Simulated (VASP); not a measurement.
# SnSe (P1) in VASP: further runs, part 2 of 2

VASP 6.6.1.

**3. Single point, PBEsol**

INCAR

```
SYSTEM = SnSe
PREC = Accurate
ENCUT = 500
EDIFF = 1E-6
ISMEAR = 0
SIGMA = 0.01
LREAL = .FALSE.
LASPH = .TRUE.
NELM = 120
ALGO = Normal
ISIF = 2
LWAVE = .FALSE.
LCHARG = .TRUE.
GGA = PS
LELF = .TRUE.
LVHAR = .TRUE.
NBANDS = 17
GGA_COMPAT = .FALSE.
```

KPOINTS

```
regular mesh
0
G
  4 4 4
  0 0 0
```

POSCAR

```
SnSe
1.0
    0.0000000000      3.0100000000      3.0100000000
    3.0100000000      0.0000000000      3.0100000000
    3.0100000000      3.0100000000      0.0000000000
Sn Se
1 1
Direct
   -0.0000641596      0.0035045644     -0.0094352375
    0.5000964452      0.4947319598      0.5141829891
```

Potentials or basis: VASP PAW PBE potentials, release 64 (Sn_d, Se).

On the command line:

```sh
$ cat potpaw_PBE.64/Sn_d/POTCAR potpaw_PBE.64/Se/POTCAR > POTCAR
$ mpirun -np 1 vasp_std > vasp.out
```

Wall time 27 s (1 thread of AMD EPYC 7R13 (Zen 3), shared host); peak memory 0.16 GiB.

The run converged. Its results:

```yaml
Free_energy: -9.0309 eV
Pressure: -3.1 GPa
Largest_force: 0.026 eV/Å
Band_gap_on_the_k_mesh: 0.61 eV
```

Forces on the atoms (eV/Å):
```
Sn  -0.013 -0.022  0.007
Se   0.013  0.022 -0.007
```

Stress tensor (GPa, compression positive):
```
-3.15  0.02 -0.01
 0.02 -3.04 -0.01
-0.01 -0.01 -3.19
```

Levels at points of the mesh, in eV from the valence-band top:
```csv
k point,band 6,band 7,band 8,band 9,band 10,band 11,band 12,band 13,band 14,band 15
"(0.00, 0.00, 0.00)",-13.85,-5.04,-2.15,-2.14,-2.13,4.29,4.32,4.37,5.89,5.93
"(0.50, 0.00, 0.00)",-12.92,-8.01,-1.92,-1.91,0.00,0.61,1.32,1.34,8.17,10.11
"(0.00, 0.50, 0.00)",-12.92,-8.01,-1.92,-1.91,-0.01,0.62,1.32,1.34,8.17,10.12
"(0.00, 0.00, 0.50)",-12.93,-7.99,-1.92,-1.90,-0.06,0.67,1.30,1.32,8.16,10.16
"(0.50, 0.50, 0.50)",-12.92,-8.00,-1.93,-1.90,-0.03,0.63,1.31,1.33,8.17,10.13
"(0.50, 0.50, 0.00)",-12.64,-5.98,-5.42,-3.60,-3.57,2.95,5.40,5.44,5.98,10.52
"(0.00, 0.50, 0.50)",-12.64,-6.01,-5.39,-3.59,-3.58,2.96,5.40,5.43,5.98,10.52
"(0.50, 0.00, 0.50)",-12.64,-6.06,-5.34,-3.59,-3.58,2.98,5.39,5.41,5.99,10.52
```

Caveat: the k points lie up to 0.45 Å⁻¹ apart; semilocal functionals underestimate gaps, and a narrow one can read as zero; the PAW data sets were made with another functional, which shifts forces and pressure a little; spin-orbit coupling is left out, which moves the levels of the heavy elements. A k mesh can miss the band edges.

**4. Single point, PBEsol**

INCAR

```
SYSTEM = SnSe
ALGO = Normal
EDIFF = 1E-6
ENCUT = 500
GGA = PS
GGA_COMPAT = .False.
ISIF = 2
ISMEAR = 0
LASPH = .True.
LCHARG = .False.
LREAL = .False.
LWAVE = .False.
NBANDS = 17
NELM = 120
PREC = Accurate
SIGMA = 0.01
```

KPOINTS

```
k-points
0
Gamma
  4 4 4
  0 0 0
```

POSCAR

```
SnSe
1.0
    0.0000000000      3.0100000000      3.0100000000
    3.0100000000      0.0000000000      3.0100000000
    3.0100000000      3.0100000000      0.0000000000
Sn Se
1 1
Direct
   -0.0000688387      0.0037562931     -0.0101128545
    0.5001034785      0.4943535669      0.5152015678
```

Potentials or basis: VASP PAW PBE potentials, release 64 (Sn_d, Se).

On the command line:

```sh
$ cat potpaw_PBE.64/Sn_d/POTCAR potpaw_PBE.64/Se/POTCAR > POTCAR
$ mpirun -np 1 vasp_std > vasp.out
```

OUTCAR:

```text
SYSTEM = SnSe
   EDIFF = 1E-6
   ENCUT = 500
   GGA = PS
   ISIF = 2
   ISMEAR = 0
   LASPH = .True.
   LREAL = .False.
   NELM = 120
   PREC = Accurate

 ion  position               nearest neighbor table
   1  1.000  0.004  0.990-   2 2.93   2 2.96   2 2.98   2 3.04   2 3.06   2 3.09
   2  0.500  0.494  0.515-   1 2.93   1 2.96   1 2.98   1 3.04   1 3.06   1 3.09

  LATTYP: Found a face centered cubic cell.
 ALAT       =     6.0200000000

  Lattice vectors:

 A1 = (   0.0000000000,   3.0100000000,   3.0100000000)
 A2 = (   3.0100000000,   0.0000000000,   3.0100000000)
 A3 = (   3.0100000000,   3.0100000000,   0.0000000000)

Analysis of symmetry for initial positions (statically):
=====================================================================
 Subroutine PRICEL returns:
 Original cell was already a primitive cell.

 Routine SETGRP: Setting up the symmetry group for a
 face centered cubic supercell.

 Subroutine GETGRP returns: Found  1 space group operations
 (whereof  1 operations were pure point group operations)
 out of a pool of 48 trial point group operations.

The static configuration has the point symmetry C_1 .

[... 159 lines left out ...]
  energy without entropy =       -9.03106290  energy(sigma->0) =       -9.03106290

 E-fermi :   5.4461     XC(G=0):  -9.7960

 val. band max:        5.3462726323   @ k =   0.5000   0.0000   0.0000
 cond. band min:       5.9552300342   @ k =   0.5000   0.0000   0.0000
 fundamental gap:      0.6089574019
 Fermi energy:         5.4460810502

 k-point     1 :       0.0000    0.0000    0.0000
  band No.  band energies     occupation
      1     -16.0806      2.00000
      2     -16.0805      2.00000
      3     -16.0792      2.00000
      4     -16.0788      2.00000
      5     -16.0787      2.00000
      6      -8.5057      2.00000
[... 457 lines left out ...]
      4     -16.0669      2.00000
      5     -16.0638      2.00000
      6      -7.4472      2.00000
[... 9 lines left out ...]
     16      16.0433      0.00000
     17      16.7458      0.00000

 [... further k-points ...]

------------------------ aborting loop because EDIFF is reached ----------------------------------------

  FORCE on cell =-STRESS in cart. coord.  units (eV):
  Direction    XX          YY          ZZ          XY          YZ          ZX
  --------------------------------------------------------------------------------------
  -------------------------------------------------------------------------------------
  Total       -1.0653810     -1.0248641     -1.0823539      0.0096733     -0.0055926     -0.0033803
  in kB      -31.2957994    -30.1056058    -31.7943822      0.2841549     -0.1642839     -0.0992959
  external PRESSURE =     -31.0652625 kB  Pullay stress =       0.0000000 kB

 VOLUME and BASIS-vectors are now :
 -----------------------------------------------------------------------------
  energy-cutoff  :      500.00
  volume of cell :       54.54
      direct lattice vectors                 reciprocal lattice vectors
     0.000000000  3.010000000  3.010000000    -0.166112957  0.166112957  0.166112957
     3.010000000  0.000000000  3.010000000     0.166112957 -0.166112957  0.166112957
     3.010000000  3.010000000  0.000000000     0.166112957  0.166112957 -0.166112957

 POSITION                                       TOTAL-FORCE (eV/Angst)
 -----------------------------------------------------------------------------------
      2.99087      5.98935      3.02110        -0.012736     -0.022067      0.007241
      3.03876      3.05607      2.99332         0.012736      0.022067     -0.007241
 -----------------------------------------------------------------------------------
    total drift:                                0.000060     -0.000128     -0.000193

  FREE ENERGIE OF THE ION-ELECTRON SYSTEM (eV)
  ---------------------------------------------------
  free  energy   TOTEN  =        -9.0310629024 eV

  energy  without entropy=       -9.0310629024  energy(sigma->0) =       -9.03106290
```

stdout:

```text
POSCAR found type information on POSCAR SnSe
 POSCAR found :  2 types and       2 ions
 scaLAPACK will be used
 -----------------------------------------------------------------------------
|                                                                             |
|                                                                             |
|     You enforced a specific xc type in the INCAR file but a different       |
|     I HOPE YOU KNOW WHAT YOU ARE DOING!                                     |
|                                                                             |
 -----------------------------------------------------------------------------

 LDA part: xc-table for (Slater+PW92), standard interpolation
 POSCAR, INCAR and KPOINTS ok, starting setup
 FFT: planning ... GRIDC
 FFT: planning ... GRID_SOFT
 FFT: planning ... GRID
 WAVECAR not read
 entering main loop
```

Run time: 21 s. Hardware: 1 thread of AMD EPYC 7R13 (Zen 3), shared host; peak memory 0.16 GiB.

What came out:

```yaml
Free_energy: -9.0311 eV
Pressure: -3.1 GPa
Largest_force: 0.026 eV/Å
Band_gap_on_the_k_mesh: 0.61 eV
```

Forces in eV/Å, atoms in the order of the input:
```
Sn  -0.013 -0.022  0.007
Se   0.013  0.022 -0.007
```

Stress tensor (GPa, compression positive):
```
-3.13  0.03 -0.01
 0.03 -3.01 -0.02
-0.01 -0.02 -3.18
```

Levels at points of the mesh, in eV from the valence-band top:
```csv
k point,band 7,band 8,band 9,band 10,band 11,band 12,band 13,band 14
"(0.00, 0.00, 0.00)",-5.04,-2.16,-2.14,-2.13,4.28,4.31,4.37,5.89
"(0.50, 0.00, 0.00)",-8.01,-1.92,-1.92,0.00,0.61,1.32,1.34,8.17
"(0.00, 0.50, 0.00)",-8.01,-1.93,-1.91,-0.01,0.62,1.32,1.34,8.17
"(0.00, 0.00, 0.50)",-7.99,-1.93,-1.90,-0.07,0.67,1.30,1.32,8.15
"(0.50, 0.50, 0.50)",-8.00,-1.93,-1.90,-0.03,0.64,1.31,1.34,8.16
"(0.50, 0.50, 0.00)",-5.98,-5.42,-3.60,-3.57,2.94,5.40,5.45,5.98
"(0.00, 0.50, 0.50)",-6.01,-5.39,-3.60,-3.58,2.95,5.40,5.44,5.98
"(0.50, 0.00, 0.50)",-6.08,-5.33,-3.60,-3.58,2.98,5.39,5.41,5.99
```

Caveat: the k points lie up to 0.45 Å⁻¹ apart; semilocal functionals underestimate gaps, and a narrow one can read as zero; the PAW data sets were made with another functional, which shifts forces and pressure a little; spin-orbit coupling is left out, which moves the levels of the heavy elements.

**5. Overview**

| cell | gap on the mesh (eV) | pressure (GPa) | largest force (eV/Å) |
| --- | --- | --- | --- |
| as given, atomic positions A | 0.61 | -3.1 | 0.03 |
| as given, atomic positions B | 0.61 | -3.1 | 0.03 |
| as given, atomic positions C | 0.61 | -3.1 | 0.03 |

Alike in all rows: task single point; level PBEsol; potentials or basis VASP PAW PBE potentials, release 64 (Sn_d, Se); no spin polarisation; k mesh 4 × 4 × 4; cutoff (eV) 500; smearing gaussian 0.01 eV.

Caveats: all runs use coarse meshes; semilocal functionals underestimate gaps, and a narrow one can read as zero; the PAW data sets were made with another functional, which shifts forces and pressure a little; spin-orbit coupling is left out, which moves the levels of the heavy elements.

Total energies depend on the potentials used, so only differences within one code and one set of settings carry meaning.
